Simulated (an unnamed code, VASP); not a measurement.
## MgPb2N2 in VASP and in the unnamed code

```xyz
5
Lattice="3.3917 0.0000 0.0000 -1.6959 2.9373 -0.0661 0.0000 -0.2078 9.2350" Properties=species:S:1:pos:R:3 pbc="T T T"
Mg    0.0000    0.0000    0.0000
Pb    1.6959    0.9196    2.6242
Pb    0.0000    1.8100    6.5446
N     1.6959    0.8000    7.9369
N     0.0000    1.9295    1.2320
```

Change from the starting cell: strain -0.0450 x Voigt [0, 0, 0, 1, 0, 0], atoms carried along.

Alike in both runs: task single point; functional LDA; k mesh 9 × 9 × 4; occupations gaussian, width 0.05 eV; no spin polarisation.

|  | VASP | unnamed code |
| --- | --- | --- |
| version | VASP 6.6.1 | unnamed code |
| potentials or method | VASP PAW LDA potentials, release 64 (Mg, Pb_d, N), cutoff 520 eV | scalar-relativistic, plane waves, PAW |
| valence electrons in the cell | 40 | 48 |

VASP gave:

```
gap on the k mesh at the Fermi level (eV)                     : 0.61
least direct gap on the mesh (eV)                             : 0.61
pressure (GPa)                                                : -6.2
traceless stress, the component that is largest in VASP (GPa) : 1.84
rms of the force components (eV/Å)                            : 0.224
```

Q: What did the unnamed code give for the same quantities?

A: gap on the k mesh at the Fermi level (eV): 0.61; least direct gap on the mesh (eV): 0.61; pressure (GPa): -5.9; traceless stress, the component that is largest in VASP (GPa): 1.83; rms of the force components (eV/Å): 0.235.

LDA's correlation is that of Perdew and Zunger in VASP and of Perdew and Wang (1992) in the unnamed code. Atom by atom the forces differ by 0.021 eV/Å (rms over components). VASP's potentials hold 40 valence electrons a cell and the unnamed code's 48, so a difference there can come from the potentials and not from the codes.

Neither program's run includes spin-orbit coupling.
